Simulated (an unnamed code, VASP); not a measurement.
# Ba2CaTePt6 in VASP and in the unnamed code

File POSCAR:

```
Ba2CaTePt6
1.0
    0.0000000000      4.5781320000      4.5781320000
    4.5781320000      0.0000000000      4.5781320000
    4.5781320000      4.5781320000      0.0000000000
Ba Ca Te Pt
2 1 1 6
Direct
    0.2500000000      0.2500000000      0.2500000000
    0.7500000000      0.7500000000      0.7500000000
    0.0000000000      0.0000000000      0.0000000000
    0.5000000000      0.5000000000      0.5000000000
    0.7310000000      0.2690000000      0.2690000000
    0.2690000000      0.7310000000      0.2690000000
    0.2690000000      0.7310000000      0.7310000000
    0.7310000000      0.2690000000      0.7310000000
    0.2690000000      0.2690000000      0.7310000000
    0.7310000000      0.7310000000      0.2690000000
```

The input INCAR.step1:

```
SYSTEM = Ba2CaTePt6
PREC = Accurate ; ENCUT = 400
EDIFF = 1E-5 ; ISMEAR = -1
SIGMA = 0.1 ; LREAL = .FALSE.
LASPH = .TRUE. ; NELM = 120
ALGO = Normal ; ISIF = 2
LWAVE = .TRUE. ; NBANDS = 59
GGA = PE ; GGA_COMPAT = .FALSE.
```

Contents of INCAR.step2:

```
SYSTEM = Ba2CaTePt6
PREC = Accurate ; ENCUT = 400
EDIFF = 1E-6 ; ISMEAR = -1
SIGMA = 0.1 ; LREAL = .FALSE.
LASPH = .TRUE. ; NELM = 120
ALGO = Normal ; ISIF = 2
LWAVE = .FALSE. ; LCHARG = .TRUE.
GGA = PE ; LHFCALC = .TRUE.
HFSCREEN = 0.2079 ; PRECFOCK = Fast
LELF = .TRUE. ; LVHAR = .TRUE.
NBANDS = 59 ; ISTART = 1
GGA_COMPAT = .FALSE.
```

Contents of KPOINTS:

```
regular mesh
0
G
  2 2 2
  0 0 0
```

Input for the unnamed code:

```yaml
crystal:
  lattice:
    - [0.0, 4.578132, 4.578132]
    - [4.578132, 0.0, 4.578132]
    - [4.578132, 4.578132, 0.0]
  atoms:
    - { symbol: Ba, position: [0.25, 0.25, 0.25] }
    - { symbol: Ba, position: [0.75, 0.75, 0.75] }
    - { symbol: Ca, position: [0.0, 0.0, 0.0] }
    - { symbol: Te, position: [0.5, 0.5, 0.5] }
    - { symbol: Pt, position: [0.731, 0.269, 0.269] }
    - { symbol: Pt, position: [0.269, 0.731, 0.269] }
    - { symbol: Pt, position: [0.269, 0.731, 0.731] }
    - { symbol: Pt, position: [0.731, 0.269, 0.731] }
    - { symbol: Pt, position: [0.269, 0.269, 0.731] }
    - { symbol: Pt, position: [0.731, 0.731, 0.269] }
kpoints:
  mp_grid: { grid: [2, 2, 2], shift: [0, 0, 0] }
magnetization:
  spin_polarized: false
scf:
  occupations: { method: fermi_dirac }
hamiltonian:
  pseudopotentials: { kind: paw }
  xc: hse06
basis:
  ecutwfc: 420
  fft_grid_basis: typed
output:
  forces: true
  stress: true
  eigenvalues: true
  bader: true
  populations: true
  elf: true
  write_potential: true
  volumetric_format: npy
  dos:
    e_range: [-12, 8]
    de: 0.05
    projected: { site_lists: { Ba: [Ba], Ca: [Ca], Pt: [Pt], Te: [Te] } }
    method: { smearing: { sigma: 0.1, scheme: gaussian } }
```

Alike in both runs: task single point; functional HSE06; k mesh 2 × 2 × 2; no spin polarisation.

|  | VASP | unnamed code |
| --- | --- | --- |
| version | VASP 6.6.1 | unnamed code |
| potentials or method | VASP PAW PBE potentials, release 64 (Ba_sv, Ca_sv, Te, Pt) | PAW plane waves |
| plane-wave cutoff (eV) | 400 | 420 |
| occupations | fermi-dirac, width 0.1 eV | fermi-dirac |
| valence electrons in the cell | 96 | 154 |

VASP gave:

- pressure (GPa): 63.5
- rms of the force components (eV/Å): 4.363

Q: Estimate the unnamed code's values.

A: Pressure (GPa): 63.2; rms of the force components (eV/Å): 4.493.

Atom by atom the forces differ by 0.131 eV/Å (rms over components). Both programs put the cell under a high pressure, so it lies far from rest at this level. VASP's potentials hold 96 valence electrons a cell and the unnamed code's 154, so a difference there can come from the potentials and not from the codes. The unnamed code's warnings: filled band counts differ across k points, stress exchange threshold loose, stress scf threshold loose.

The k mesh is coarse, so the values compare programs but aren't converged. Spin-orbit coupling is off throughout.
